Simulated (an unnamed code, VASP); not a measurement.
## Two plane-wave programs on Sn

Contents of INCAR:

```
ALGO = Normal ; EDIFF = 1E-6
ENCUT = 520 ; GGA = CA
ISIF = 2 ; ISMEAR = -1
LASPH = True ; LCHARG = True
LELF = True ; LREAL = False
LVHAR = True ; LWAVE = False
NBANDS = 21 ; NELM = 100
PREC = Accurate ; SIGMA = 0.1
```

The input KPOINTS:

```
k-points
0
Gamma
  9 9 9
```

POSCAR

```
Sn
1.0
    0.0000000000      3.2380799619      3.2380799619
    3.2380799619      0.0000000000      3.2380799619
    3.2380799619      3.2380799619      0.0000000000
Sn
2
Direct
    0.5000000000      0.5000000000      0.5000000000
    0.7500000000      0.7500000000      0.7500000000
```

Input for the unnamed code:

```yaml
crystal:
  lattice:
    - [0.0, 3.2380799619, 3.2380799619]
    - [3.2380799619, 0.0, 3.2380799619]
    - [3.2380799619, 3.2380799619, 0.0]
  atoms:
    - { symbol: Sn, position: [0.5, 0.5, 0.5] }
    - { symbol: Sn, position: [0.75, 0.75, 0.75] }
hamiltonian:
  xc: lda
  pseudopotentials:
    kind: paw
    paw:
      Sn: "pseudopotentials/Sn.paw"
basis:
  ecutwfc: 420
  fft_grid_basis: typed
kpoints:
  mp_grid: { grid: [9, 9, 9], shift: [0, 0, 0] }
magnetization:
  spin_polarized: false
scf:
  occupations: { method: fermi_dirac, width: 0.1 }
  lower_state_search: "off"
output:
  stress: true
```

Alike in both runs: task single point; functional LDA; k mesh 9 × 9 × 9; occupations fermi-dirac, width 0.1 eV; no spin polarisation.

|  | VASP | unnamed code |
| --- | --- | --- |
| version | VASP 6.6.1 | unnamed code |
| potentials or method | VASP PAW LDA potentials, release 64 (Sn_d), cutoff 520 eV | plane waves (420 eV) with PAW, scalar-relativistic |
| valence electrons in the cell | 28 | 28 |

```csv
,VASP,unnamed code,unnamed code less VASP
pressure (GPa),0.0,0.0,-0.01
```

LDA's correlation is that of Perdew and Zunger in VASP and of Perdew and Wang (1992) in the unnamed code.

Time and hardware:

|  | unnamed code | VASP |
| --- | --- | --- |
| wall time | 0.65 s | not given |
| run on | 2 threads | 1 core |
| processor | Intel Xeon 6975P-C (Granite Rapids) | Intel Xeon 8259CL |
| launch command | `dft run input.yaml --threads 2 --pin off --max-ram 5120MiB --backend cpu --events-out ev --progress --plain --runs-dir out` | `mpirun -np 1 vasp_std > vasp.out` |

Each time is that of a single run on a host shared with other jobs, which can slow it. A time includes anything else that the run computed. The unnamed code was a development build. These times show the scale of the cost.
